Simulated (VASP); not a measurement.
## LaS: relaxation of cell and atoms with LDA

The system is LaS.

```xyz
2
Lattice="3.5315 0.0000 0.0000 0.0000 3.5315 0.0000 0.0000 0.0000 3.5315" Properties=species:S:1:pos:R:3 pbc="T T T"
La    0.0000    0.0000    0.0000
S     1.7658    1.7658    1.7658
```

```yaml
Program: VASP 6.6.1
Task: relaxation of cell and atoms
Functional: LDA
Potentials_or_basis: VASP PAW LDA potentials, release 64 (La, S)
Cutoff: 500 eV
k_mesh: 12 × 12 × 12
Occupations: gaussian, width 0.05 eV
Spin: no spin polarisation
Dipole_correction: no
Further_INCAR_settings: ALGO = Normal; EDIFF = 1e-07; IBRION = 2; EDIFFG = -0.005; NSW = 80; ISIF = 3
```

```json
{"Relaxed volume": "21.29 Å³/atom", "Relaxed cell": "a = 3.492 Å, b = 3.492 Å, c = 3.492 Å, α = 90.00°, β = 90.00°, γ = 90.00°", "Space group after relaxing (to 0.1 Å)": "Pm-3m (No. 221)", "Energy gained by relaxing": "7.0 meV/atom", "Ionic steps": "3", "Pressure after relaxing": "0.0 GPa", "Band gap on the k mesh": "zero (an odd number of electrons rules out a gap without spin polarisation)"}
```

The path:
```
step  energy change (eV)  largest force (eV/Å)  pressure (GPa)  volume (Å³)
   1              0.0000                0.0000           -2.98        44.04
   2             -0.0052                0.0000            2.62        41.48
   3             -0.0140                0.0000           -0.02        42.58
```

Final structure:
```
CELL_PARAMETERS angstrom
3.49209 0.00000 0.00000
0.00000 3.49209 0.00000
0.00000 0.00000 3.49209
ATOMIC_POSITIONS crystal
La 0.00000 0.00000 0.00000
S 0.50000 0.50000 0.50000
```

Levels at points of the mesh, in eV from the Fermi level:
| k point | band 5 | band 6 | band 7 | band 8 | band 9 | band 10 | band 11 | band 12 |
| --- | --- | --- | --- | --- | --- | --- | --- | --- |
| (0.00, 0.00, 0.00) | -14.10 | -2.43 | -2.43 | -2.43 | -1.90 | -1.90 | 1.63 | 1.63 |
| (0.50, 0.00, 0.00) | -12.26 | -6.18 | -3.41 | -3.41 | -0.61 | 0.74 | 1.49 | 1.64 |
| (0.50, 0.50, 0.00) | -13.48 | -4.03 | -4.03 | -2.50 | -0.69 | 1.25 | 1.60 | 1.60 |
| (0.50, 0.50, 0.50) | -12.73 | -6.30 | -6.30 | -6.30 | 1.72 | 1.72 | 1.72 | 2.03 |

It took 72 s on 1 thread of Intel Xeon 8481C, on a shared host, peak memory 0.2 GiB.

Caveat: spin-orbit coupling is left out, which moves the levels of the heavy elements; an odd number of electrons without spin polarisation forces a metal; a magnetic or distorted state may lie lower.
